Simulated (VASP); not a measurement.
Input of a VASP 6.6.1 run:

File INCAR:

```
SYSTEM = Si2Mo
  PREC = Accurate
  ENCUT = 400
  EDIFF = 1E-6
  ISMEAR = 1
  SIGMA = 0.1
  LREAL = .FALSE.
  LASPH = .TRUE.
  NELM = 120
  ALGO = Normal
  ISIF = 2
  LWAVE = .FALSE.
  LCHARG = .FALSE.
  LDIPOL = .TRUE.
  IDIPOL = 3
  DIPOL = 0.5 0.5 0.375
  GGA = PE
  NBANDS = 43
  GGA_COMPAT = .FALSE.
  NELMDL = -8
```

File KPOINTS:

```
Automatic mesh
0
G
  10 10 1
  0 0 0
```

POSCAR

```
Si2Mo
1.0
    3.2165956294      0.0000000000      0.0000000000
    0.0000000000      3.2165956294      0.0000000000
    0.0000000000      0.0000000000     29.7078052470
Si Mo
6 3
Direct
    0.0000000000      0.0000000000      0.2019671245
    0.0000000000      1.0000000000      0.2864848078
    0.5000000000      0.5000000000      0.3305347806
    0.5000000000      0.5000000000      0.4189897315
    0.0000000000      0.0000000000      0.4632762672
    0.0000000000      0.0000000000      0.5487045415
    0.5000000000      0.5000000000      0.2432367247
    0.0000000000      0.0000000000      0.3749614414
    0.5000000000      0.5000000000      0.5064098692
```

Potentials or basis: VASP PAW PBE potentials, release 64 (Si, Mo_sv).

The run is started by

```bash
$ cat potpaw_PBE.64/Si/POTCAR potpaw_PBE.64/Mo_sv/POTCAR > POTCAR
$ mpirun -np 1 vasp_std > vasp.out
```

Q: Estimate the largest force.

A: 0.241 eV/Å.

Q: What does it give for the band gap on the k mesh?

A: Zero (band 33 reaches 2.72 eV, above the bottom of band 34 at 1.92 eV).

Forces in eV/Å, atoms in the order of the input:
```
Si   0.000  0.000  0.025
Si   0.000  0.000  0.039
Si   0.000  0.000  0.021
Si   0.000  0.000  0.079
Si   0.000  0.000  0.070
Si   0.000  0.000 -0.241
Mo   0.000  0.000 -0.054
Mo   0.000  0.000 -0.111
Mo   0.000  0.000  0.171
```

The PBE single point behind this (9 atoms in its input) took 7.9 min on one MPI rank of AMD EPYC 7R13 (Zen 3). The host was shared with other jobs.
